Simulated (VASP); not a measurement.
# Fe (P6_3/mmc) in VASP: a series of runs

The runs below take Fe through single point, with PBE.

Program: VASP 6.6.1. These are calculated values, not measurements. Logs are shortened: lines on timing, memory, paths and dates and some standing lists are left out, and cuts for length are marked.

### 1 The cell of the first run

It takes space group P6_3/mmc (No. 194, hexagonal). The conventional cell has a = 2.494 Å, b = 2.494 Å, c = 3.944 Å, α = 90.00°, β = 90.00°, γ = 120.00°. Within 3.2 Å of Fe (site symmetry -6m2) lie 12 Fe at 2.44 to 2.49 Å.

This isn't the form of Fe at room conditions, which is bcc.

### 2 Single point, PBE (10.62 Å³/atom)

The input, INCAR:

```
PREC = Accurate
ENCUT = 520
EDIFF = 1E-6
ISMEAR = -1
SIGMA = 0.1
LREAL = F
LASPH = T
NELM = 60
ALGO = Normal
ISIF = 2
LWAVE = F
LCHARG = F
GGA = PE
NBANDS = 15
```

The input, KPOINTS:

```
regular mesh
0
Gamma
  24 24 13
```

The input, POSCAR:

```
Fe
1.0
    2.4939430268      0.0000000000      0.0000000000
   -1.2469715134      2.1598180168      0.0000000000
    0.0000000000      0.0000000000      3.9437997987
Fe
2
Direct
    0.3333333333      0.6666666667      0.2500000000
    0.6666666667      0.3333333333      0.7500000000
```

Potentials or basis: VASP PAW PBE potentials, release 64 (Fe).

On the command line:

```bash
> cat potpaw_PBE.64/Fe/POTCAR > POTCAR
> mpirun -np 1 vasp_std > vasp.out
```

OUTCAR:

```text
PREC = Accurate
   ENCUT = 520
   EDIFF = 1E-6
   ISMEAR = -1
   LREAL = F
   LASPH = T
   NELM = 60
   ISIF = 2
   GGA = PE

 ion  position               nearest neighbor table
   1  0.333  0.667  0.250-   2 2.44   2 2.44   2 2.44   2 2.44   2 2.44   2 2.44
   2  0.667  0.333  0.750-   1 2.44   1 2.44   1 2.44   1 2.44   1 2.44   1 2.44

  LATTYP: Found a hexagonal cell.
 ALAT       =     2.4939430268
 C/A-ratio  =     1.5813512002

  Lattice vectors:

 A1 = (   2.4939430268,   0.0000000000,   0.0000000000)
 A2 = (  -1.2469715134,   2.1598180168,   0.0000000000)
 A3 = (   0.0000000000,   0.0000000000,   3.9437997987)

Analysis of symmetry for initial positions (statically):
=====================================================================
 Subroutine PRICEL returns:
 Original cell was already a primitive cell.

 Routine SETGRP: Setting up the symmetry group for a
 hexagonal supercell.

 Subroutine GETGRP returns: Found 24 space group operations
 (whereof 12 operations were pure point group operations)
 out of a pool of 24 trial point group operations.

The static configuration has the point symmetry D_3d.
 The point group associated with its full space group is D_6h.

Analysis of symmetry for dynamics (positions and initial velocities):
=====================================================================
 Subroutine PRICEL returns:
 Original cell was already a primitive cell.

 Routine SETGRP: Setting up the symmetry group for a
 hexagonal supercell.

 Subroutine GETGRP returns: Found 24 space group operations
 (whereof 12 operations were pure point group operations)
 out of a pool of 24 trial point group operations.

The dynamic configuration has the point symmetry D_3d.
 The point group associated with its full space group is D_6h.

 Subroutine INISYM returns: Found 24 space group operations
 (whereof 12 operations are pure point group operations),
 and found     1 'primitive' translations

----------------------------------------------------------------------------------------

                                     Primitive cell

  volume of cell :      21.2431

  direct lattice vectors                    reciprocal lattice vectors
     2.493943027  0.000000000  0.000000000     0.400971469  0.231500986  0.000000000
    -1.246971513  2.159818017  0.000000000     0.000000000  0.463001972  0.000000000
     0.000000000  0.000000000  3.943799799     0.000000000  0.000000000  0.253562567

  length of vectors
     2.493943027  2.493943027  3.943799799     0.463001972  0.463001972  0.253562567

  position of ions in fractional coordinates (direct lattice)
     0.333333333  0.666666667  0.250000000
     0.666666667  0.333333333  0.750000000

  ion indices of the primitive-cell ions
   primitive index   ion index
                 1           1
                 2           2

----------------------------------------------------------------------------------------

 KPOINTS: regular mesh

Automatic generation of k-mesh.
 Grid dimensions read from file:
 generate k-points for:   24   24   13

 Generating k-lattice:

  Cartesian coordinates                     Fractional coordinates (reciprocal lattice)
     0.016707145  0.009645874  0.000000000     0.041666667  0.000000000  0.000000000
     0.000000000  0.019291749  0.000000000     0.000000000  0.041666667  0.000000000
     0.000000000  0.000000000  0.019504813     0.000000000  0.000000000  0.076923077

  Length of vectors
     0.019291749  0.019291749  0.019504813

  Shift w.r.t. Gamma in fractional coordinates (k-lattice)
     0.000000000  0.000000000  0.000000000

 Subroutine IBZKPT returns following result:
 ===========================================

 Found    427 irreducible k-points:

 Following reciprocal coordinates:
            Coordinates               Weight
  0.000000  0.000000  0.000000      1.000000
  0.041667  0.000000  0.000000      6.000000
  0.083333  0.000000  0.000000      6.000000
  0.125000  0.000000  0.000000      6.000000
  0.166667  0.000000  0.000000      6.000000
  0.208333  0.000000  0.000000      6.000000
[... 16 lines left out ...]
  0.416667  0.041667  0.000000     12.000000
  0.458333  0.041667  0.000000     12.000000
 [... further k-points ...]
   k-points           NKPTS =    427   k-points in BZ     NKDIM =    427   number of bands    NBANDS=     15
   number of dos      NEDOS =    301   number of ions     NIONS =      2
   total plane-waves  NPLWV =  12000
   dimension x,y,z NGX =    20 NGY =   20 NGZ =   30
   dimension x,y,z NGXF=    40 NGYF=   40 NGZF=   60
   ions per type =               2
   NGX,Y,Z   is equivalent  to a cutoff of  13.33, 13.33, 12.65 a.u.
   NGXF,Y,Z  is equivalent  to a cutoff of  26.66, 26.66, 25.29 a.u.
 SYSTEM =  unknown system
   PREC   = accura    normal or accurate (medium, high low for compatibility)
   ISTART =      0    job   : 0-new  1-cont  2-samecut
   ICHARG =      2    charge: 1-file 2-atom 10-const
   ISPIN  =      1    spin polarized calculation?
   LNONCOLLINEAR =      F non collinear calculations
   LSORBIT =      F    spin-orbit coupling
   LASPH  =      T    aspherical Exc in radial PAW
   ENCUT  =  520.0 eV  38.22 Ry    6.18 a.u.   4.64  4.64  7.33*2*pi/ulx,y,z
   NELM   =     60;   NELMIN=  2; NELMDL= -5     # of ELM steps
   EDIFF  = 0.1E-05   stopping-criterion for ELM
   LREAL  =      F    real-space projection
   EDIFFG = 0.1E-04   stopping-criterion for IOM
   NSW    =      0    number of steps for IOM
   IBRION =     -1    ionic relax: 0-MD 1-quasi-New 2-CG
   NFREE  =      0    steps in history (QN), initial steepest desc. (CG)
   ISIF   =      2    stress and relaxation
   ISYM   =      2    0-nonsym 1-usesym 2-fastsym
   POTIM  = 0.5000    time-step for ionic-motion
   TEBEG  =    0.0;   TEEND  =   0.0 temperature during run
   PSTRESS=    0.0 pullay stress
   NELECT =      16.0000    total number of electrons
   NUPDOWN=      -1.0000    fix difference up-down
   EMIN   =  10.00;   EMAX   =-10.00  energy-range for DOS
   EFERMI =   0.00;   METHOD = LEGACY
   ISMEAR =    -1;   SIGMA  =   0.10  broadening in eV -4-tet -1-fermi 0-gaus
   EFERMI_NEDOS =   21; number of points for ismear=-14 and -15
   IALGO  =     38    algorithm
   IMIX   =      4    mixing-type and parameters
     AMIX     =   0.40;   BMIX     =  1.00
     AMIX_MAG =   1.60;   BMIX_MAG =  1.00
  volume/ion in A,a.u.               =      10.62        71.68
  Fermi-wavevector in a.u.,A,eV,Ry     =   1.489505  2.814756 30.186229  2.218625
  Thomas-Fermi vector in A             =   2.602405
   LORBIT       =      0    0 simple, 1 ext, 2 COOP (PROOUT), +10 PAW based schemes
   GGA     = PE    functional components
   LHFCALC =     F    Hartree Fock is set to
   AEXX    =    0.0000 exact exchange contribution
   IVDW    =     0    specifies the selected vdW correction
   LEPSILON=     F    determine dielectric tensor
   LRPA    =     F    only Hartree local field effects (RPA)
 non-spin polarized calculation
  energy-cutoff  :      520.00
  volume of cell :       21.24
 maximum number of plane-waves:       586
 NGX is ok and might be reduce to    20
   NGX =  9   NGY =  9   NGZ = 15

 number of electron      16.0000007 magnetization

 Free energy of the ion-electron system (eV)
  ---------------------------------------------------
  ext. energy  EPLUGINS =         0.00000000
  ---------------------------------------------------
  free energy    TOTEN  =       -16.31990919 eV

  energy without entropy =      -16.22682684  energy(sigma->0) =      -16.27336801

 E-fermi :   6.4408     XC(G=0): -13.5507

 val. band max:        6.4385242197   @ k =   0.2083   0.0000   0.3846
 cond. band min:       6.4429004726   @ k =   0.0833   0.0000   0.3846
 fundamental gap:      0.0043762529
 Fermi energy:         6.4407599769

 k-point     1 :       0.0000    0.0000    0.0000
  band No.  band energies     occupation
      1      -2.2297      2.00000
      2       1.7610      2.00000
      3       4.8976      2.00000
      4       4.8976      2.00000
      5       5.0132      2.00000
      6       5.3324      1.99997
      7       5.3324      1.99997
      8       5.6521      1.99925
      9       5.6521      1.99925
     10       6.9737      0.00964
     11       7.1133      0.00240
     12       7.1133      0.00240
     13      14.8034      0.00000
     14      28.0116      0.00000
     15      31.5289      0.00000

 k-point     2 :       0.0417    0.0000    0.0000
  band No.  band energies     occupation
      1      -2.1670      2.00000
      2       1.8019      2.00000
      3       4.7903      2.00000
      4       4.9319      2.00000
      5       5.1074      2.00000
      6       5.3143      1.99997
      7       5.3624      1.99996
      8       5.6146      1.99948
      9       5.6282      1.99941
     10       6.3898      1.24951
     11       7.1249      0.00213
     12       7.7719      0.00000
     13      14.8076      0.00000
     14      27.7435      0.00000
     15      30.2992      0.00000

 k-point     3 :       0.0833    0.0000    0.0000
  band No.  band energies     occupation
      1      -1.9808      2.00000
      2       1.9202      2.00000
      3       4.6219      2.00000
      4       5.0335      2.00000
      5       5.2191      1.99999
      6       5.2859      1.99998
      7       5.4315      1.99992
      8       5.4510      1.99990
      9       5.5605      1.99970
     10       5.9066      1.99047
     11       7.1566      0.00155
     12       8.5505      0.00000
     13      14.8214      0.00000
     14      26.7774      0.00000
     15      29.2138      0.00000

 k-point     4 :       0.1250    0.0000    0.0000
  band No.  band energies     occupation
      1      -1.6763      2.00000
      2       2.1009      2.00000
      3       4.4324      2.00000
      4       5.0001      2.00000
      5       5.1653      1.99999
      6       5.1981      1.99999
      7       5.4147      1.99993
      8       5.4592      1.99989
      9       5.5940      1.99958
     10       5.7000      1.99879
     11       7.2010      0.00100
     12       9.3786      0.00000
     13      14.8478      0.00000
     14      25.2096      0.00000
     15      28.3486      0.00000
[... 307 lines left out ...]
 k-point    22 :       0.3750    0.0417    0.0000
  band No.  band energies     occupation
      1       1.7373      2.00000
      2       2.4526      2.00000
      3       2.7391      2.00000
      4       4.1336      2.00000
      5       4.6797      2.00000
      6       5.0848      2.00000
      7       5.2945      1.99998
      8       6.9756      0.00946
      9       7.0688      0.00374
     10       7.4244      0.00011
     11       7.7189      0.00001
     12      13.2967      0.00000
     13      15.6486      0.00000
     14      17.3353      0.00000
     15      21.8697      0.00000

 k-point    23 :       0.4167    0.0417    0.0000
  band No.  band energies     occupation
      1       2.0137      2.00000
      2       2.3527      2.00000
      3       2.6152      2.00000
      4       4.3055      2.00000
      5       4.6301      2.00000
      6       5.0314      2.00000
      7       5.3894      1.99995
      8       7.1302      0.00202
      9       7.2723      0.00049
     10       7.4354      0.00010
     11       8.3382      0.00000
     12      12.1352      0.00000
     13      16.5918      0.00000
     14      17.6914      0.00000
     15      21.2919      0.00000

 k-point    24 :       0.4583    0.0417    0.0000
  band No.  band energies     occupation
      1       2.1696      2.00000
      2       2.2678      2.00000
      3       2.5531      2.00000
      4       4.4244      2.00000
      5       4.6050      2.00000
      6       5.0037      2.00000
      7       5.4394      1.99991
      8       7.2101      0.00091
      9       7.3782      0.00017
     10       7.4407      0.00009
     11       8.9331      0.00000
     12      11.2353      0.00000
     13      17.2876      0.00000
     14      18.0173      0.00000
     15      20.5179      0.00000

 [... further k-points ...]

------------------------ aborting loop because EDIFF is reached ----------------------------------------

  FORCE on cell =-STRESS in cart. coord.  units (eV):
  Direction    XX          YY          ZZ          XY          YZ          ZX
  --------------------------------------------------------------------------------------
  -------------------------------------------------------------------------------------
  Total       -1.4102395     -1.4102395     -1.4663742     -0.0000000     -0.0000000      0.0000000
  in kB     -106.3616138   -106.3616138   -110.5953462     -0.0000000     -0.0000000      0.0000000
  external PRESSURE =    -107.7728579 kB  Pullay stress =       0.0000000 kB

 VOLUME and BASIS-vectors are now :
 -----------------------------------------------------------------------------
  energy-cutoff  :      520.00
  volume of cell :       21.24
      direct lattice vectors                 reciprocal lattice vectors
     2.493943027  0.000000000  0.000000000     0.400971469  0.231500986  0.000000000
    -1.246971513  2.159818017  0.000000000     0.000000000  0.463001972  0.000000000
     0.000000000  0.000000000  3.943799799     0.000000000  0.000000000  0.253562567

 POSITION                                       TOTAL-FORCE (eV/Angst)
 -----------------------------------------------------------------------------------
     -0.00000      1.43988      0.98595         0.000000     -0.000000      0.000000
      1.24697      0.71994      2.95785        -0.000000      0.000000      0.000000
 -----------------------------------------------------------------------------------
    total drift:                               -0.000000      0.000000     -0.000000

  FREE ENERGIE OF THE ION-ELECTRON SYSTEM (eV)
  ---------------------------------------------------
  free  energy   TOTEN  =       -16.3199091928 eV

  energy  without entropy=      -16.2268268355  energy(sigma->0) =      -16.27336801
```

Run time: 51 s. Hardware: 1 thread of Intel Xeon 6975P-C (Granite Rapids), shared host; peak memory 0.22 GiB.

Results:

```yaml
Free_energy: -16.3199 eV
Pressure: -10.8 GPa
Band_gap_on_the_k_mesh: zero (bands 8 and 9 overlap by 1.76 eV)
```

Caveat: the cell stands under tension; the run has no spin polarisation. Spin polarisation is off, so any magnetic state and its effect on volume and gap are missing.

(Continued in part 2 of 2.)
